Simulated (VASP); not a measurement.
## GePt2: relaxation of cell and atoms with PBEsol

Crystal: GePt2.

```
CELL_PARAMETERS angstrom
6.74399 0.00000 0.00000
-3.37199 5.84046 0.00000
0.00000 0.00000 3.54096
ATOMIC_POSITIONS crystal
Ge 0.66667 0.33333 0.00000
Ge 0.33333 0.66667 0.00000
Ge 0.00000 0.00000 0.50000
Pt 0.62181 0.00000 0.50000
Pt 0.37819 0.37819 0.50000
Pt 0.00000 0.62181 0.50000
Pt 0.00000 0.28307 0.00000
Pt 0.71693 0.71693 0.00000
Pt 0.28307 0.00000 0.00000
```

```
Program                : VASP 6.6.1
Task                   : relaxation of cell and atoms
Functional             : PBEsol
Potentials or basis    : VASP PAW PBE potentials, release 64 (Ge_d, Pt)
Cutoff                 : 620 eV
k mesh                 : 6 × 6 × 10
Occupations            : gaussian, width 0.1 eV
Spin                   : no spin polarisation
Dipole correction      : no
Second try             : timeout
Further INCAR settings : ALGO = Normal; EDIFF = 1e-07; IBRION = 2; EDIFFG = -0.005; NSW = 100; ISIF = 3
```

- Relaxed volume: 15.22 Å³/atom
- Relaxed cell: a = 6.766 Å, b = 6.766 Å, c = 3.455 Å, α = 90.00°, β = 90.00°, γ = 120.00°
- Space group after relaxing (to 0.1 Å): P-62m (No. 189)
- Energy gained by relaxing: 3.6 meV/atom
- Ionic steps: 16
- Pressure after relaxing: 0.0 GPa
- Largest force after relaxing: 0.005 eV/Å
- Band gap on the k mesh: zero (bands 51 and 52 overlap by 1.28 eV)

Forces on the atoms (eV/Å):
```
Ge   0.000  0.000  0.000
Ge   0.000  0.000  0.000
Ge   0.000  0.000  0.000
Pt   0.000  0.000  0.000
Pt   0.000  0.000  0.000
Pt   0.000  0.000  0.000
Pt  -0.002  0.004  0.000
Pt  -0.002 -0.004  0.000
Pt   0.005  0.000  0.000
```

The path:
```csv
step,energy change (eV),largest force (eV/Å),pressure (GPa),volume (Å³)
1,0.0000,0.0189,-3.33,139.47
2,0.0693,0.1448,7.53,133.07
3,-0.0237,0.0616,0.06,137.27
4,-0.0281,0.0330,0.03,137.16
5,-0.0301,0.0568,0.01,137.04
6,-0.0303,0.0783,0.00,136.99
7,-0.0312,0.0369,0.00,136.97
8,-0.0313,0.0292,0.00,136.96
9,-0.0313,0.0341,0.02,136.95
10,-0.0316,0.0310,-0.05,136.99
11,-0.0321,0.0220,-0.23,137.10
12,-0.0319,0.0145,-0.57,137.32
13,-0.0322,0.0151,-0.35,137.18
14,-0.0322,0.0137,-0.28,137.16
15,-0.0324,0.0098,-0.21,137.10
16,-0.0326,0.0048,0.01,136.97
```

Final structure:
```
Ge Pt
1.0
     6.76564    0.00000    0.00000
    -3.38282    5.85921    0.00000
     0.00000    0.00000    3.45522
Ge Pt
3 6
Direct
  0.66667 0.33333 0.00000
  0.33333 0.66667 0.00000
  0.00000 0.00000 0.50000
  0.62295 0.00000 0.50000
  0.37705 0.37705 0.50000
  0.00000 0.62295 0.50000
  0.00000 0.28495 0.00000
  0.71505 0.71505 0.00000
  0.28495 0.00000 0.00000
```

Levels at points of the mesh, in eV from the Fermi level:
```tsv
k point	band 48	band 49	band 50	band 51	band 52	band 53	band 54	band 55
(0.00, 0.00, 0.00)	-1.51	-1.29	-1.29	-1.18	-0.89	0.70	2.11	5.15
(0.50, 0.00, 0.00)	-1.11	-0.99	-0.80	-0.38	0.22	1.03	1.09	3.62
(0.00, 0.00, 0.50)	-0.69	-0.69	0.02	0.02	0.89	1.07	1.51	1.53
(0.50, 0.00, 0.50)	-1.32	-1.31	-0.99	-0.96	1.18	1.56	2.16	2.62
```

Wall time 13 min on 8 MPI ranks on Intel(R) Xeon(R) Platinum 8375C CPU @ 2.90GHz (Ice Lake), with other jobs on the host, peak memory 0.61 GiB a rank.

Caveat: the PAW data sets were made with another functional, which shifts forces and pressure a little; spin-orbit coupling is left out, which moves the levels of the heavy elements.
